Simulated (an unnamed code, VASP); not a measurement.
**Ir in VASP and in the unnamed code**

File POSCAR:

```
Ir
1.0
    2.7513778946     -0.1031766710      0.0000000000
   -1.4650425655      2.4343514876      0.0000000000
    0.0000000000      0.0000000000      4.4622900000
Ir
2
Direct
    0.6666666667      0.3333333333      0.7500000000
    0.3333333333      0.6666666667      0.2500000000
```

The input INCAR.step1:

```
PREC = Accurate
ENCUT = 520
ISMEAR = 0
SIGMA = 0.15
LREAL = False
LASPH = True
NELM = 60
NBANDS = 16
GGA = PE
ALGO = Normal
EDIFF = 1E-4
LWAVE = True
LCHARG = False
```

The input INCAR.step2:

```
PREC = Accurate
ENCUT = 520
EDIFF = 1E-6
ISMEAR = 0
SIGMA = 0.15
LREAL = False
LASPH = True
NELM = 60
ALGO = Normal
ISIF = 2
LWAVE = False
LCHARG = False
METAGGA = R2SCAN
LMIXTAU = True
NBANDS = 16
ISTART = 1
```

Contents of KPOINTS:

```
Automatic mesh
0
Gamma
  18 18 12
```

Input for the unnamed code:

```yaml
crystal:
  lattice:
    - [2.7513778946, -0.103176671, 0.0]
    - [-1.4650425655, 2.4343514876, 0.0]
    - [0.0, 0.0, 4.46229]
  atoms:
    - { symbol: Ir, position: [0.6666666667, 0.3333333333, 0.75] }
    - { symbol: Ir, position: [0.3333333333, 0.6666666667, 0.25] }
basis:
  ecutwfc: 500
kpoints:
  mp_grid: { grid: [18, 18, 12] }
hamiltonian:
  xc: r2scan
scf:
  occupations: { method: gaussian, width: 0.15 }
output:
  forces: true
  stress: true
  eigenvalues: true
```

Change from the starting cell: strain -0.0750 x Voigt [0, 0, 0, 0, 0, 1], atoms carried along.

Alike in both runs: task single point; functional r2SCAN; k mesh 18 × 18 × 12; occupations gaussian, width 0.15 eV; no spin polarisation.

```csv
,VASP,unnamed code
version,VASP 6.6.1,unnamed code
potentials or method,"VASP PAW PBE potentials, release 64 (Ir)","scalar-relativistic, plane waves, PAW"
plane-wave cutoff (eV),520,500
valence electrons in the cell,18,34
```

|  | VASP | unnamed code | unnamed code less VASP |
| --- | --- | --- | --- |
| gap on the k mesh at the Fermi level (eV) | none | none | - |
| pressure (GPa) | -4.5 | -6.7 | -2.23 |
| traceless stress, the component that is largest in VASP (GPa) | 14.75 | 14.63 | -0.118 |
| rms of the force components (eV/Å) | 0.058 | 0.053 | -0.0057 |

VASP's potentials were made for PBE, not for r2SCAN. Atom by atom the forces differ by 0.006 eV/Å (rms over components). A gap of «none» marks a metal or a gap that the smearing closes. With one functional, cell and mesh, what is left measures potentials, basis and numerics. VASP's potentials hold 18 valence electrons a cell and the unnamed code's 34, so a difference there can come from the potentials and not from the codes.

Spin-orbit coupling is off throughout.

How long it took:

- unnamed code: 60 s of wall time on 1 thread of an AMD EPYC 7R43 (Zen 3), started by `dft run input.yaml --threads 1 --pin off --max-ram 2560MiB --backend cpu --events-out ev --progress --plain --runs-dir out`.

Each time is that of a single run on a shared host, so it is rough. A time includes anything else that the run computed. The unnamed code was a development build. These times show the scale of the cost.
